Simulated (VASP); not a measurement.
Runs of VASP 6.6.1 on MnO. Symmetry: Fm-3m, No. 225, cubic system. The conventional cell has a = 4.444 Å, b = 4.444 Å, c = 4.444 Å, α = 90.00°, β = 90.00°, γ = 90.00°. Within 2.9 Å of Mn (site symmetry m-3m) lie 6 O at 2.22 Å. O (site symmetry m-3m) has 6 Mn at 2.22 Å within 2.9 Å. 

```csv
spin,fixed moment (μB),gap on the mesh (eV),pressure (GPa),moment (μB)
collinear,3.75,-,-20.7,3.75
"collinear, ferromagnetic start",-,0.72,-4.0,5.00
off,-,(a),-37.3,-
"collinear, ferromagnetic start",1.25,-,(b),1.25
```

Alike in all rows: task single point; level LDA+U; potentials or basis VASP PAW LDA potentials, release 64 (Mn_pv, O); Mn d U = 6.0 eV; cell as given; k mesh 7 × 7 × 7; cutoff (eV) 600; smearing gaussian 0.05 eV.

Problem. Estimate the missing entries.

Solution. (a) none; (b) -38.2.

Caveats: the cell stands under tension; a cell with one magnetic atom can't hold antiferromagnetic order, which such compounds often take (at least some runs); the total moment is fixed, so each spin has its own Fermi level and the state may be an excited one (at least some runs); an odd mesh through Γ misses points on the zone boundary, where band edges can lie (at least some runs); an odd number of electrons without spin polarisation forces a metal (at least some runs); a magnetic or distorted state may lie lower (at least some runs); U without spin polarisation on a metal has little footing (at least some runs).

Time and hardware: 4 timed runs behind this (LDA+U single point; inputs of 2 atoms) took 11 to 26 s of wall time each, on one MPI rank of Intel Xeon (Emerald Rapids) or Intel Xeon 8481C. Launch command: `mpirun -np 1 vasp_std > vasp.out`. The hosts were shared, so the times are rough.
